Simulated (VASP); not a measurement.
**RuBrF: single point with LDA**

The system is RuBrF, a slab with vacuum.

```
Ru F Br
1.0
     3.54554    0.00000    0.00000
    -1.77277    3.07052    0.00000
     0.00000    0.00000   29.30885
Ru F Br
1 1 1
Direct
  0.00000 0.00000 0.31008
  0.33333 0.66667 0.34366
  0.66667 0.33333 0.26749
```

| Item | Value |
| --- | --- |
| Program | VASP 6.6.1 |
| Task | single point |
| Functional | LDA |
| Potentials or basis | VASP PAW LDA potentials, release 64 (Ru_pv, F, Br) |
| Cutoff | 520 eV |
| k mesh | 12 × 12 × 1 |
| Occupations | gaussian, width 0.01 eV |
| Spin | no spin polarisation |

| Property | Result |
| --- | --- |
| Largest force | 1.103 eV/Å |
| Band gap on the k mesh | 1.03 eV (least direct gap 1.24 eV) |

Forces in eV/Å, atoms in the order of the input:
```
Ru   0.000  0.000 -0.778
F    0.000  0.000 -0.326
Br   0.000  0.000  1.103
```

Levels at points of the mesh, in eV from the valence-band top:
| k point | band 10 | band 11 | band 12 | band 13 | band 14 | band 15 | band 16 | band 17 | band 18 | band 19 |
| --- | --- | --- | --- | --- | --- | --- | --- | --- | --- | --- |
| (0.00, 0.00, 0.00) | -3.67 | -3.67 | -1.01 | -1.01 | 0.00 | 2.05 | 2.05 | 3.02 | 4.28 | 4.65 |
| (0.50, 0.00, 0.00) | -4.70 | -4.16 | -0.91 | -0.24 | -0.15 | 1.31 | 1.87 | 5.26 | 5.80 | 7.75 |

Wall time 3.8 min on 1 thread of Intel Xeon 8259CL, with other jobs on the host, peak memory 0.42 GiB.
